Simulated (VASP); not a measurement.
# Li in VASP: notebook, part 2 of 2

VASP 6.6.1. The steps go on from the part before.

**3. Single point, LDA**

INCAR

```
PREC = Accurate
ENCUT = 520
EDIFF = 1E-6
ISMEAR = -1
SIGMA = 0.08
LREAL = F
LASPH = T
NELM = 100
ALGO = Normal
ISIF = 2
LWAVE = F
LCHARG = F
NBANDS = 10
```

KPOINTS

```
regular mesh
0
Gamma
  13 13 13
```

POSCAR

```
Li
1.0
    1.3719014828     -0.7920676904      4.5430304277
    0.0000000000      1.5841353808      4.5430304277
   -1.3719014828     -0.7920676904      4.5430304277
Li
2
Direct
    0.2500000000      0.2500000000      0.2500000000
   -0.2500000000     -0.2500000000     -0.2500000000
```

Potentials or basis: VASP PAW LDA potentials, release 64 (Li_sv).

The run is started by

```
> cat potpaw_LDA.64/Li_sv/POTCAR > POTCAR
> mpirun -np 1 vasp_std > vasp.out
```

OUTCAR:

```text
PREC = Accurate
   ENCUT = 520
   EDIFF = 1E-6
   ISMEAR = -1
   LREAL = F
   LASPH = T
   NELM = 100
   ISIF = 2

 ion  position               nearest neighbor table
   1  0.250  0.250  0.250-
   2  0.750  0.750  0.750-

  LATTYP: Found a trigonal (rhomboedric) cell.
 ALAT       =     4.8113002787
 COS(alpha) =     0.8373886252

  Lattice vectors:

 A1 = (   1.3719014828,  -0.7920676904,   4.5430304277)
 A2 = (   0.0000000000,   1.5841353808,   4.5430304277)
 A3 = (  -1.3719014828,  -0.7920676904,   4.5430304277)

Analysis of symmetry for initial positions (statically):
=====================================================================
 Subroutine PRICEL returns following result:

  LATTYP: Found a trigonal (rhomboedric) cell.
 ALAT       =     2.7693440146
 COS(alpha) =     0.5091802496

  Lattice vectors:

 A1 = (   0.0000000000,   1.5841353808,  -2.2715152139)
 A2 = (   1.3719014828,  -0.7920676904,  -2.2715152138)
 A3 = (  -1.3719014828,  -0.7920676904,  -2.2715152139)

   2 primitive cells build up your supercell.

[... 183 lines left out ...]

 k-point     1 :       0.0000    0.0000    0.0000
  band No.  band energies     occupation
      1     -43.5436      2.00000
      2     -43.4805      2.00000
      3      -2.2131      2.00000
      4       1.3270      1.95359
      5       5.6790      0.00000
      6      17.2714      0.00000
      7      17.2714      0.00000
      8      18.9546      0.00000
      9      19.3469      0.00000
     10      19.3469      0.00000
[... 287 lines left out ...]
 k-point    24 :       0.4615    0.1538    0.0000
  band No.  band energies     occupation
      1     -43.4776      2.00000
      2     -43.4614      2.00000
      3       0.9133      1.99973
      4       3.6035      0.00000
      5       5.9189      0.00000
      6       9.4279      0.00000
      7       9.7483      0.00000
      8      11.8843      0.00000
      9      13.8566      0.00000
     10      15.0446      0.00000

 [... further k-points ...]

------------------------ aborting loop because EDIFF is reached ----------------------------------------

  FORCE on cell =-STRESS in cart. coord.  units (eV):
  Direction    XX          YY          ZZ          XY          YZ          ZX
  --------------------------------------------------------------------------------------
  -------------------------------------------------------------------------------------
  Total        1.0062733      1.0062733      1.0047801     -0.0000000     -0.0000000      0.0000000
  in kB       54.4307634     54.4307634     54.3499899     -0.0000000     -0.0000000      0.0000000
  external PRESSURE =      54.4038389 kB  Pullay stress =       0.0000000 kB

 VOLUME and BASIS-vectors are now :
 -----------------------------------------------------------------------------
  energy-cutoff  :      520.00
  volume of cell :       29.62
      direct lattice vectors                 reciprocal lattice vectors
     1.371901483 -0.792067690  4.543030428     0.364457657 -0.210419726  0.073372463
     0.000000000  1.584135381  4.543030428     0.000000000  0.420839453  0.073372463
    -1.371901483 -0.792067690  4.543030428    -0.364457657 -0.210419726  0.073372463

 POSITION                                       TOTAL-FORCE (eV/Angst)
 -----------------------------------------------------------------------------------
      0.00000      0.00000      3.40727         0.000000      0.000000      0.000000
      0.00000      0.00000     10.22182        -0.000000     -0.000000     -0.000000
 -----------------------------------------------------------------------------------
    total drift:                               -0.000000     -0.000000      0.000000

  FREE ENERGIE OF THE ION-ELECTRON SYSTEM (eV)
  ---------------------------------------------------
  free  energy   TOTEN  =        -3.9792057184 eV

  energy  without entropy=       -3.9582015275  energy(sigma->0) =       -3.96870362
```

OSZICAR:

```text
N       E                     dE             d eps       ncg     rms          rms(c)
DAV:   1     0.187377972499E+02    0.18738E+02   -0.32614E+03  4628   0.597E+02
DAV:   2    -0.180415344755E+01   -0.20542E+02   -0.19762E+02  6178   0.111E+02
DAV:   3    -0.393084500846E+01   -0.21267E+01   -0.21026E+01  7130   0.311E+01
DAV:   4    -0.397640693899E+01   -0.45562E-01   -0.45355E-01  6232   0.404E+00
DAV:   5    -0.397666964634E+01   -0.26271E-03   -0.26269E-03  6012   0.318E-01    0.443E-01
DAV:   6    -0.397791198000E+01   -0.12423E-02   -0.14120E-03  7470   0.183E-01    0.290E-01
DAV:   7    -0.397922302885E+01   -0.13110E-02   -0.36447E-03  7228   0.281E-01    0.535E-02
DAV:   8    -0.397920290527E+01    0.20124E-04   -0.71559E-05  5492   0.899E-02    0.377E-03
DAV:   9    -0.397920582757E+01   -0.29223E-05   -0.26061E-05  6238   0.387E-02    0.464E-03
DAV:  10    -0.397920571837E+01    0.10920E-06   -0.27519E-07  3774   0.450E-03
   1 F= -.39792057E+01 E0= -.39687036E+01  d E =-.210042E-01
```

stdout:

```text
POSCAR found type information on POSCAR Li
 POSCAR found :  1 types and       2 ions
 scaLAPACK will be used
 LDA part: xc-table for (Slater(with rela. corr.)+CA(PZ))
 , standard interpolation
 POSCAR, INCAR and KPOINTS ok, starting setup
 FFT: planning ... GRIDC
 FFT: planning ... GRID_SOFT
 FFT: planning ... GRID
 WAVECAR not read
 entering main loop
```

It took 40 s on 1 thread of Intel Xeon 6975P-C (Granite Rapids), shared host; peak memory 0.18 GiB.

What came out:

| Item | Value |
| --- | --- |
| Free energy | -3.9792 eV |
| Band gap on the k mesh | zero (bands 3 and 4 overlap by 4.28 eV) |

Levels at points of the mesh, in eV from the Fermi level:
```tsv
k point	band 1	band 2	band 3	band 4	band 5	band 6	band 7	band 8
(0.00, 0.00, 0.00)	-45.17	-45.11	-3.84	-0.30	4.05	15.65	15.65	17.33
```

Caveat: the cutoff is under 1.25 times the usual one of these potentials, so pressure, stress and relaxed cells hold a basis-set (Pulay) error.

**4. Relaxation of cell and atoms, LDA, target pressure 5.6 GPa, at which the enthalpy is minimised**

INCAR

```
SYSTEM = Li
  PREC = Accurate
  ENCUT = 600
  EDIFF = 1E-7
  ISMEAR = -1
  SIGMA = 0.08
  LREAL = .FALSE.
  LASPH = .TRUE.
  NELM = 100
  ALGO = Normal
  ISIF = 3
  LWAVE = .FALSE.
  LCHARG = .FALSE.
  IBRION = 2
  NSW = 32
  EDIFFG = -0.005
  PSTRESS = 56.0
```

KPOINTS

```
Automatic mesh
0
G
  13 13 13
  0 0 0
```

POSCAR

```
Li
1.0
    1.3719014828     -0.7920676904      4.5430304277
    0.0000000000      1.5841353808      4.5430304277
   -1.3719014828     -0.7920676904      4.5430304277
Li
2
Direct
    0.2499971103      0.2499971103      0.2499971103
   -0.2499971103     -0.2499971103     -0.2499971103
```

The run is started by

```
> cat potpaw_LDA.64/Li_sv/POTCAR > POTCAR
> mpirun -np 1 vasp_std > vasp.out
```

Wall time 87 s (1 thread of Intel Xeon 6975P-C (Granite Rapids), shared host); peak memory 0.21 GiB.

It converged, with:

| Property | Result |
| --- | --- |
| Free energy | -3.9736 eV |
| Relaxed volume | 14.73 Å³/atom |
| Relaxed cell | a = 4.802 Å, b = 4.802 Å, c = 4.802 Å, α = 33.14°, β = 33.14°, γ = 33.14° |
| Space group after relaxing (to 0.1 Å) | Fm-3m (No. 225) |
| Energy change on relaxing (the run minimises the enthalpy) | +2.7 meV/atom |
| Ionic steps | 3 |
| Pressure after relaxing | 5.6 GPa |
| Band gap on the k mesh | zero (bands 3 and 4 overlap by 4.29 eV) |

The path:
| step | energy change (eV) | largest force (eV/Å) | pressure (GPa) | volume (Å³) |
| --- | --- | --- | --- | --- |
| 1 | 0.0000 | 0.0002 | 5.40 | 29.62 |
| 2 | 0.0027 | 0.0002 | 5.47 | 29.54 |
| 3 | 0.0054 | 0.0001 | 5.56 | 29.46 |

Final structure:
```
CELL_PARAMETERS angstrom
1.36946 -0.79066 4.53469
0.00000 1.58132 4.53469
-1.36946 -0.79066 4.53469
ATOMIC_POSITIONS crystal
Li 0.25000 0.25000 0.25000
Li 0.75000 0.75000 0.75000
```

Levels at points of the mesh, in eV from the Fermi level:
```tsv
k point	band 1	band 2	band 3	band 4	band 5	band 6
(0.00, 0.00, 0.00)	-45.16	-45.10	-3.85	-0.30	4.07	15.70
```

Caveat: the cutoff is under 1.25 times the usual one of these potentials, so pressure, stress and relaxed cells hold a basis-set (Pulay) error; the cell is relaxed towards a set pressure, so the run minimises the enthalpy, not the energy.

**5. Single point, LDA**

INCAR

```
  ALGO = Normal
  EDIFF = 1E-6
  ENCUT = 520
  ISIF = 2
  ISMEAR = -1
  LASPH = T
  LCHARG = F
  LREAL = F
  LWAVE = F
  NBANDS = 8
  NELM = 60
  PREC = Accurate
  SIGMA = 0.08
```

KPOINTS

```
k-points
0
Gamma
  17 17 17
```

POSCAR

```
Li
1.0
    0.0000000000      1.9490620297      1.9490620297
    1.9490620297      0.0000000000      1.9490620297
    1.9490620297      1.9490620297      0.0000000000
Li
1
Direct
    0.0000000000      0.0000000000      0.0000000000
```

The run is started by

```
> cat potpaw_LDA.64/Li_sv/POTCAR > POTCAR
> mpirun -np 1 vasp_std > vasp.out
```

Wall time 8.7 s (1 thread of Intel Xeon Platinum 8488C (Sapphire Rapids), shared host); peak memory 0.12 GiB.

The run converged. Its results:

```
Free energy            : -1.9895 eV
Band gap on the k mesh : zero (an odd number of electrons rules out a gap without spin polarisation)
```

Levels at points of the mesh, in eV from the Fermi level:
| k point | band 1 | band 2 | band 3 | band 4 | band 5 | band 6 |
| --- | --- | --- | --- | --- | --- | --- |
| (0.00, 0.00, 0.00) | -45.14 | -3.81 | 17.62 | 17.62 | 17.62 | 22.31 |

Caveat: the cutoff is under 1.25 times the usual one of these potentials, so pressure, stress and relaxed cells hold a basis-set (Pulay) error.

**6. The runs side by side**

```tsv
task	cell	k mesh	cutoff (eV)	gap on the mesh (eV)
single point	a = 4.811 Å, angles 33.1°, 2 atoms, atomic positions A	13 × 13 × 13	520	none
relaxation of cell and atoms	relaxed to 5.6 GPa from a = 4.811 Å, angles 33.1°, 2 atoms, atomic positions A	13 × 13 × 13	600	none
single point	a = 2.756 Å, angles 60.0°, 1 atom, atomic positions B	17 × 17 × 17	520	none
```

Alike in all rows: level LDA; potentials or basis VASP PAW LDA potentials, release 64 (Li_sv); no spin polarisation; smearing fermi-dirac 0.08 eV.

Caveats: the cutoff is under 1.25 times the usual one of these potentials, so pressure, stress and relaxed cells hold a basis-set (Pulay) error; the cell is relaxed towards a set pressure, so the run minimises the enthalpy, not the energy (at least some runs).

Total energies depend on the potentials used, so only differences within one code and one set of settings carry meaning.
